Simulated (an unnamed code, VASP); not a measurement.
**WSeS: VASP beside the unnamed code**

```
Se W S
1.0
     3.14911    0.00000    0.00000
    -1.57456    2.72721    0.00000
     0.00000    0.00000   24.52000
Se W S
1 1 1
Direct
  0.00000 0.00000 0.55594
  0.33333 0.66667 0.62613
  0.00000 0.00000 0.68946
```

Alike in both runs: task single point; functional PBEsol; dispersion D3(BJ); k mesh 12 × 12 × 1; occupations gaussian, width 0.04 eV; no spin polarisation.

```csv
,VASP,unnamed code
version,VASP 6.6.1,unnamed code
potentials or method,"VASP PAW PBE potentials, release 64 (Se, W_sv, S), cutoff 400 eV","scalar-relativistic, plane waves, PAW"
valence electrons in the cell,26,36
```

The unnamed code gave:

```
gap on the k mesh at the Fermi level (eV) : 1.75
least direct gap on the mesh (eV)         : 2.09
rms of the force components (eV/Å)        : 0.036
```

What did VASP give for the same quantities?

gap on the k mesh at the Fermi level (eV): 1.75; least direct gap on the mesh (eV): 2.09; rms of the force components (eV/Å): 0.063.

VASP's potentials were made for PBE, not for PBEsol, and the unnamed code warns of the same on its side. Atom by atom the forces differ by 0.028 eV/Å (rms over components). VASP's potentials hold 26 valence electrons a cell and the unnamed code's 36, so a difference there can come from the potentials and not from the codes.

Neither program's run includes spin-orbit coupling.

Run times:

|  | VASP | unnamed code |
| --- | --- | --- |
| wall time | not given | 10 s |
| run on | 1 core | 2 threads |
| processor | Intel Xeon Platinum 8375C (Ice Lake) | Intel Xeon Platinum 8488C (Sapphire Rapids) |
| launch command | `mpirun -np 1 vasp_std > vasp.out` | `dft run input.yaml --threads 2 --pin off --max-ram 5120MiB --backend cpu --events-out ev --progress --plain --runs-dir out` |

Each run was timed once on a shared host, so it is rough. A time includes anything else that the run computed. The unnamed code was a development build. These times show the scale of the cost.
